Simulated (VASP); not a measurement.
# H (Cmcm) in VASP: notebook

H is run at these levels: PBE; tasks: single point, relaxation of cell and atoms.

All numbers are computed with VASP 6.6.1; they aren't measurements. Logs are shortened: lines on timing, memory, paths and dates and some standing lists are left out, and cuts for length are marked.

## Step 1: The cell of the first run

The structure is orthorhombic, space group Cmcm (No. 63). Conventional cell: a = 3.797 Å, b = 6.781 Å, c = 5.005 Å, α = 90.00°, β = 90.00°, γ = 90.00°. H (site symmetry m) has 1 H at 1.01 Å within 1.4 Å.

## Step 2: Single point, PBE

INCAR

```
  PREC = Accurate
  ENCUT = 520
  EDIFF = 1E-6
  ISMEAR = 0
  SIGMA = 0.1
  LREAL = F
  LASPH = T
  NELM = 60
  ALGO = Normal
  ISIF = 2
  LWAVE = F
  LCHARG = F
  GGA = PE
  NBANDS = 10
```

KPOINTS

```
regular mesh
0
Gamma
  6 6 4
```

POSCAR

```
H
1.0
    1.8986430000     -3.3904658500      0.0000000000
    1.8986430000      3.3904658500      0.0000000000
    0.0000000000      0.0000000000      5.0046098600
H
4
Direct
    0.6792276000      0.3207724000      0.1494572100
    0.3207724000      0.6792276000      0.6494572100
    0.3207724000      0.6792276000      0.8505427900
    0.6792276000      0.3207724000      0.3505427900
```

Potentials or basis: VASP PAW PBE potentials, release 64 (H).

The run is started by

```bash
cat potpaw_PBE.64/H/POTCAR > POTCAR
mpirun -np 1 vasp_std > vasp.out
```

OUTCAR:

```text
PREC = Accurate
   ENCUT = 520
   EDIFF = 1E-6
   ISMEAR = 0
   LREAL = F
   LASPH = T
   NELM = 60
   ISIF = 2
   GGA = PE

 ion  position               nearest neighbor table
   1  0.679  0.321  0.149-
   2  0.321  0.679  0.649-
   3  0.321  0.679  0.851-
   4  0.679  0.321  0.351-

  LATTYP: Found a base centered orthorhombic cell.
 ALAT       =     3.7972860000
 B/A-ratio  =     1.7857310985
 C/A-ratio  =     1.3179438841

  Lattice vectors:

 A1 = (   1.8986430000,  -3.3904658500,   0.0000000000)
 A2 = (   1.8986430000,   3.3904658500,   0.0000000000)
 A3 = (   0.0000000000,   0.0000000000,   5.0046098600)

Analysis of symmetry for initial positions (statically):
=====================================================================
 Subroutine PRICEL returns:
 Original cell was already a primitive cell.

 Routine SETGRP: Setting up the symmetry group for a
 base centered orthorhombic supercell.

 Subroutine GETGRP returns: Found  8 space group operations
 (whereof  4 operations were pure point group operations)
 out of a pool of  8 trial point group operations.

The static configuration has the point symmetry C_2h.
 The point group associated with its full space group is D_2h.

Analysis of symmetry for dynamics (positions and initial velocities):
=====================================================================
 Subroutine PRICEL returns:
 Original cell was already a primitive cell.

 Routine SETGRP: Setting up the symmetry group for a
 base centered orthorhombic supercell.

 Subroutine GETGRP returns: Found  8 space group operations
 (whereof  4 operations were pure point group operations)
 out of a pool of  8 trial point group operations.

The dynamic configuration has the point symmetry C_2h.
 The point group associated with its full space group is D_2h.

 Subroutine INISYM returns: Found  8 space group operations
 (whereof  4 operations are pure point group operations),
 and found     1 'primitive' translations

----------------------------------------------------------------------------------------

                                     Primitive cell

  volume of cell :      64.4322

[... 91 lines left out ...]
   NELM   =     60;   NELMIN=  2; NELMDL= -5     # of ELM steps
   EDIFF  = 0.1E-05   stopping-criterion for ELM
   LREAL  =      F    real-space projection
   EDIFFG = 0.1E-04   stopping-criterion for IOM
   NSW    =      0    number of steps for IOM
   IBRION =     -1    ionic relax: 0-MD 1-quasi-New 2-CG
   NFREE  =      0    steps in history (QN), initial steepest desc. (CG)
   ISIF   =      2    stress and relaxation
   ISYM   =      2    0-nonsym 1-usesym 2-fastsym
   POTIM  = 0.5000    time-step for ionic-motion
   TEBEG  =    0.0;   TEEND  =   0.0 temperature during run
   PSTRESS=    0.0 pullay stress
   NELECT =       4.0000    total number of electrons
   NUPDOWN=      -1.0000    fix difference up-down
   EMIN   =  10.00;   EMAX   =-10.00  energy-range for DOS
   EFERMI =   0.00;   METHOD = LEGACY
   ISMEAR =     0;   SIGMA  =   0.10  broadening in eV -4-tet -1-fermi 0-gaus
   EFERMI_NEDOS =   21; number of points for ismear=-14 and -15
   IALGO  =     38    algorithm
   IMIX   =      4    mixing-type and parameters
     AMIX     =   0.40;   BMIX     =  1.00
     AMIX_MAG =   1.60;   BMIX_MAG =  1.00
  volume/ion in A,a.u.               =      16.11       108.70
  Fermi-wavevector in a.u.,A,eV,Ry     =   0.648227  1.224972  5.717146  0.420198
  Thomas-Fermi vector in A             =   1.716791
   LORBIT       =      0    0 simple, 1 ext, 2 COOP (PROOUT), +10 PAW based schemes
   GGA     = PE    functional components
   LHFCALC =     F    Hartree Fock is set to
   AEXX    =    0.0000 exact exchange contribution
   IVDW    =     0    specifies the selected vdW correction
   LEPSILON=     F    determine dielectric tensor
   LRPA    =     F    only Hartree local field effects (RPA)
 non-spin polarized calculation
 Gauss-broadening in eV      SIGMA  =   0.10
  energy-cutoff  :      520.00
  volume of cell :       64.43
 maximum number of plane-waves:      1759
 NGX is ok and might be reduce to    30

 number of electron       4.0000000 magnetization

 Free energy of the ion-electron system (eV)
  ---------------------------------------------------
  ext. energy  EPLUGINS =         0.00000000
  ---------------------------------------------------
  free energy    TOTEN  =       -12.19651475 eV

  energy without entropy =      -12.19651475  energy(sigma->0) =      -12.19651475

 E-fermi :  -6.9701     XC(G=0):  -4.8306

 val. band max:       -7.4057131992   @ k =   0.0000   0.0000   0.0000
 cond. band min:      -1.1013999383   @ k =   0.0000   0.0000   0.0000
 fundamental gap:      6.3043132609
 Fermi energy:        -6.9701289113

 k-point     1 :       0.0000    0.0000    0.0000
  band No.  band energies     occupation
      1      -9.5183      2.00000
      2      -7.4057      2.00000
      3      -1.1014      0.00000
      4       4.1047      0.00000
      5       4.7856      0.00000
      6       5.8722      0.00000
      7       8.0030      0.00000
      8       8.1297      0.00000
      9       9.0712      0.00000
     10       9.9964      0.00000
[... 287 lines left out ...]
 k-point    24 :       0.5000    0.3333    0.2500
  band No.  band energies     occupation
      1      -8.5025      2.00000
      2      -7.8254      2.00000
      3       0.0382      0.00000
      4       1.1808      0.00000
      5       2.3817      0.00000
      6       5.0230      0.00000
      7       5.5539      0.00000
      8       6.6081      0.00000
      9      10.0990      0.00000
     10      10.5384      0.00000

 [... further k-points ...]
[... 5 lines left out ...]
  --------------------------------------------------------------------------------------
  -------------------------------------------------------------------------------------
  Total       -0.0101346     -0.0288841     -8.4808585      0.0000000     -0.0000000      0.0000000
  in kB       -0.2520085     -0.7182344   -210.8858751      0.0000000     -0.0000000      0.0000000
  external PRESSURE =     -70.6187060 kB  Pullay stress =       0.0000000 kB

 VOLUME and BASIS-vectors are now :
 -----------------------------------------------------------------------------
  energy-cutoff  :      520.00
  volume of cell :       64.43
      direct lattice vectors                 reciprocal lattice vectors
     1.898643000 -3.390465850  0.000000000     0.263345979 -0.147472360  0.000000000
     1.898643000  3.390465850  0.000000000     0.263345979  0.147472360  0.000000000
     0.000000000  0.000000000  5.004609860     0.000000000  0.000000000  0.199815775

 POSITION                                       TOTAL-FORCE (eV/Angst)
 -----------------------------------------------------------------------------------
      1.89864     -1.21533      0.74798         0.000000      0.002625      4.210504
      1.89864      1.21533      3.25028         0.000000     -0.002625      4.210504
      1.89864      1.21533      4.25663         0.000000     -0.002625     -4.210504
      1.89864     -1.21533      1.75433         0.000000      0.002625     -4.210504
 -----------------------------------------------------------------------------------
    total drift:                                0.000000     -0.000000      0.000000

  FREE ENERGIE OF THE ION-ELECTRON SYSTEM (eV)
  ---------------------------------------------------
  free  energy   TOTEN  =       -12.1965147485 eV

  energy  without entropy=      -12.1965147485  energy(sigma->0) =      -12.19651475
```

OSZICAR:

```text
N       E                     dE             d eps       ncg     rms          rms(c)
DAV:   1    -0.459761098246E+01   -0.45976E+01   -0.13582E+03   780   0.266E+02
DAV:   2    -0.123715428557E+02   -0.77739E+01   -0.76830E+01  1038   0.443E+01
DAV:   3    -0.126740067667E+02   -0.30246E+00   -0.30229E+00   892   0.850E+00
DAV:   4    -0.126750789476E+02   -0.10722E-02   -0.10722E-02   852   0.569E-01
DAV:   5    -0.126750821026E+02   -0.31551E-05   -0.31551E-05   864   0.330E-02    0.384E+00
DAV:   6    -0.123567419443E+02    0.31834E+00   -0.13581E-01   818   0.124E+00    0.216E+00
DAV:   7    -0.121919187168E+02    0.16482E+00   -0.33374E-01   824   0.203E+00    0.235E-01
DAV:   8    -0.121972215157E+02   -0.53028E-02   -0.88747E-03   790   0.464E-01    0.143E-01
DAV:   9    -0.121965057357E+02    0.71578E-03   -0.12962E-03   822   0.137E-01    0.570E-03
DAV:  10    -0.121965124748E+02   -0.67391E-05   -0.33755E-05   838   0.325E-02    0.612E-03
DAV:  11    -0.121965147297E+02   -0.22549E-05   -0.33863E-06   788   0.137E-02    0.106E-03
DAV:  12    -0.121965147485E+02   -0.18796E-07   -0.15173E-07   824   0.215E-03
   1 F= -.12196515E+02 E0= -.12196515E+02  d E =-.285033E-11
```

stdout:

```text
POSCAR found type information on POSCAR H
 POSCAR found :  1 types and       4 ions
 scaLAPACK will be used
 LDA part: xc-table for (Slater+PW92), standard interpolation
 POSCAR, INCAR and KPOINTS ok, starting setup
 FFT: planning ... GRIDC
 FFT: planning ... GRID_SOFT
 FFT: planning ... GRID
 WAVECAR not read
 entering main loop
```

Wall time 11 s (1 thread of Intel Xeon 6975P-C (Granite Rapids), shared host); peak memory 0.17 GiB.

What came out:

```
Free energy            : -12.1965 eV
Pressure               : -7.1 GPa
Largest force          : 4.211 eV/Å
Band gap on the k mesh : 6.30 eV
```

Forces in eV/Å, atoms in the order of the input:
```
H    0.000  0.003  4.211
H    0.000 -0.003  4.211
H    0.000 -0.003 -4.211
H    0.000  0.003 -4.211
```

Caveat: the stress differs along the axes, from -21 to -0 GPa; forces of over 1 eV/Å act on the atoms, so gaps and moduli don't describe the material at rest. A k mesh can miss the band edges.

## Step 3: Relaxation of cell and atoms, PBE

INCAR

```
  ALGO = Normal
  EDIFF = 1E-6
  EDIFFG = -0.04
  ENCUT = 600
  GGA = PE
  IBRION = 2
  ISIF = 3
  ISMEAR = 0
  LASPH = T
  LCHARG = F
  LREAL = F
  LWAVE = F
  NELM = 60
  NSW = 90
  PREC = Accurate
  SIGMA = 0.1
```

KPOINTS

```
k-points
0
Gamma
  6 6 4
```

POSCAR is that of step 2.

Potentials or basis: VASP PAW PBE potentials, release 64 (H).

The run is started by

```bash
cat potpaw_PBE.64/H/POTCAR > POTCAR
mpirun -np 1 vasp_std > vasp.out
```

Wall time 34 s (1 thread of Intel Xeon 6975P-C (Granite Rapids), shared host); peak memory 0.18 GiB.

Results (log left out):

* Free energy: -13.5783 eV
* Relaxed volume: 15.14 Å³/atom
* Relaxed cell: a = 3.886 Å, b = 3.886 Å, c = 4.702 Å, α = 90.00°, β = 90.00°, γ = 121.49°
* Space group after relaxing (to 0.1 Å): Cmcm (No. 63)
* Energy gained by relaxing: 345.3 meV/atom
* Ionic steps: 10
* Pressure after relaxing: 0.1 GPa
* Largest force after relaxing: 0.009 eV/Å
* Band gap on the k mesh: 9.47 eV (least direct gap 9.50 eV)

Forces on the atoms (eV/Å):
```
H    0.000  0.005  0.007
H    0.000 -0.005  0.007
H    0.000 -0.005 -0.007
H    0.000  0.005 -0.007
```

Stress tensor (GPa, compression positive):
```
0.10 0.00 0.00
0.00 0.02 0.00
0.00 0.00 0.13
```

The path:
```tsv
step	energy change (eV)	largest force (eV/Å)	pressure (GPa)	volume (Å³)
1	0.0000	4.2110	-6.99	64.43
2	1.2390	16.2648	16.20	57.87
3	-0.5990	3.6314	-5.66	62.98
4	-1.0760	2.6171	-3.76	61.98
5	-1.2947	1.9110	2.48	59.91
6	-1.3719	0.5475	-0.65	60.77
7	-1.3809	0.0876	-0.02	60.58
8	-1.3807	0.1103	0.24	60.50
9	-1.3787	0.2844	-0.29	60.68
10	-1.3811	0.0090	0.08	60.56
```

Final structure:
```
H
1.0
     1.89916   -3.39057    0.00000
     1.89916    3.39057    0.00000
     0.00000    0.00000    4.70212
H
4
Direct
  0.67921 0.32079 0.17023
  0.32079 0.67921 0.67023
  0.32079 0.67921 0.82977
  0.67921 0.32079 0.32977
```

Levels at points of the mesh, in eV from the valence-band top:
```tsv
k point	band 1	band 2	band 3	band 4	band 5	band 6
(0.00, 0.00, 0.00)	-1.74	0.00	9.50	12.03	15.14	16.72
(0.50, 0.00, 0.00)	-0.84	-0.44	10.27	11.78	12.47	14.20
(0.50, 0.50, 0.00)	-1.07	-0.23	9.79	11.29	13.09	13.63
(0.00, 0.00, 0.50)	-0.95	-0.95	10.35	10.35	17.47	17.47
(0.50, 0.00, 0.50)	-0.59	-0.59	9.57	9.57	14.00	14.00
(0.50, 0.50, 0.50)	-0.63	-0.63	9.68	9.68	13.55	13.55
```

A k mesh can miss the band edges.
